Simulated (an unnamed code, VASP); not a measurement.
## Two plane-wave programs on GaSb

```
Ga Sb
1.0
    -0.02956    3.10828    3.10828
     3.10828   -0.02956    3.10828
     3.10828    3.10828   -0.02956
Ga Sb
1 1
Direct
  0.99936 0.99936 0.99936
  0.25064 0.25064 0.25064
```

Change from the starting cell: strained cell.

Alike in both runs: functional PBE; k mesh 12 × 12 × 12; occupations gaussian, width 0.1 eV; no spin polarisation.

The unnamed code relaxed the structure, and its values are those at the end. VASP's run is a single point on that final structure, the one shown.

```csv
,VASP,unnamed code
version,VASP 6.6.1,unnamed code
potentials or method,"VASP PAW PBE potentials, release 64 (Ga_d, Sb)","scalar-relativistic, plane waves, PAW"
plane-wave cutoff (eV),500,420
valence electrons in the cell,18,28
```

```tsv
	VASP	unnamed code	unnamed code less VASP
gap on the k mesh at the Fermi level (eV)	0.10	0.10	0.000
least direct gap on the mesh (eV)	0.10	0.10	0.000
pressure (GPa)	-0.6	-0.7	-0.06
```

VASP's potentials hold 18 valence electrons a cell and the unnamed code's 28, so a difference there can come from the potentials and not from the codes. The unnamed code's warnings: stress scf threshold loose.

Spin-orbit coupling is off throughout.

How long it took:

- unnamed code: 8.9 s of wall time on 4 threads of an Intel Xeon Platinum 8559C (Emerald Rapids), started by `dft run input.yaml --threads 4 --pin off --max-ram 8192MiB --backend cpu --events-out ev --progress --plain --runs-dir out`.

Each run was timed once on a host shared with other jobs, which can slow it. The unnamed code's time covers its whole relaxation, of 3 steps. The unnamed code was a development build. These times show the scale of the cost.
